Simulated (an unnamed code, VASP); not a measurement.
**Two plane-wave programs on HBr**

File POSCAR:

```
HBr
1.0
    3.0600000000     -2.7200000000      0.0000000000
    3.0600000000      2.7200000000      0.0000000000
    0.0000000000      0.0000000000      5.6140000000
H Br
2 2
Direct
    0.9250000000      0.0750000000      0.1790000000
    0.0750000000      0.9250000000      0.6790000000
    0.7500000000      0.2500000000      0.0000000000
    0.2500000000      0.7500000000      0.5000000000
```

INCAR.step1

```
SYSTEM = HBr
ALGO     = Normal         ! electronic algorithm
EDIFF    = 1E-5           ! SCF threshold, eV
ENCUT    = 400            ! plane-wave cutoff, eV
GGA      = PE             ! functional
GGA_COMPAT= .False.      
ISIF     = 2              ! what is computed and relaxed
ISMEAR   = 0              ! smearing method
LASPH    = .True.         ! aspherical terms in the spheres
LCHARG   = .False.        ! write CHGCAR
LREAL    = .False.        ! projectors in reciprocal space
LWAVE    = .True.         ! write WAVECAR
NBANDS   = 16             ! bands
NELM     = 120            ! most SCF steps
PREC     = Accurate       ! precision mode
SIGMA    = 0.01           ! smearing width, eV
```

The input INCAR.step2:

```
SYSTEM = HBr
AEXX     = 0.2            ! exact-exchange fraction
AGGAC    = 0.81         
AGGAX    = 0.72         
ALDAC    = 0.19         
ALGO     = Normal         ! electronic algorithm
EDIFF    = 1E-6           ! SCF threshold, eV
ENCUT    = 400            ! plane-wave cutoff, eV
GGA      = B3             ! functional
GGA_COMPAT= .False.      
ISIF     = 2              ! what is computed and relaxed
ISMEAR   = 0              ! smearing method
ISTART   = 1            
LASPH    = .True.         ! aspherical terms in the spheres
LCHARG   = .False.        ! write CHGCAR
LHFCALC  = .True.         ! exact exchange
LREAL    = .False.        ! projectors in reciprocal space
LWAVE    = .False.        ! write WAVECAR
NBANDS   = 16             ! bands
NELM     = 120            ! most SCF steps
PREC     = Accurate       ! precision mode
PRECFOCK = Normal       
SIGMA    = 0.01           ! smearing width, eV
```

Contents of KPOINTS:

```
k-points
0
Gamma
  4 4 4
  0 0 0
```

Input for the unnamed code:

```yaml
crystal:
  lattice:
    - [3.06, -2.72, 0.0]
    - [3.06, 2.72, 0.0]
    - [0.0, 0.0, 5.614]
  atoms:
    - { symbol: H, position: [0.925, 0.075, 0.179] }
    - { symbol: H, position: [0.075, 0.925, 0.679] }
    - { symbol: Br, position: [0.75, 0.25, 0.0] }
    - { symbol: Br, position: [0.25, 0.75, 0.5] }
kpoints:
  mp_grid:
    grid: [4, 4, 4]
hamiltonian:
  xc: b3lyp
scf:
  occupations:
    method: fixed
output:
  eigenvalues: true
```

Alike in both runs: task single point; functional B3LYP; k mesh 4 × 4 × 4; no spin polarisation.

```csv
,VASP,unnamed code
version,VASP 6.6.1,unnamed code
potentials or method,"VASP PAW PBE potentials, release 64 (H, Br), cutoff 400 eV","plane waves, PAW"
occupations,"gaussian, width 0.01 eV",fixed
valence electrons in the cell,16,16
```

|  | VASP | unnamed code | unnamed code less VASP |
| --- | --- | --- | --- |
| gap on the k mesh at the Fermi level (eV) | 6.34 | 6.33 | -0.013 |

VASP's potentials were made for PBE, not for B3LYP.
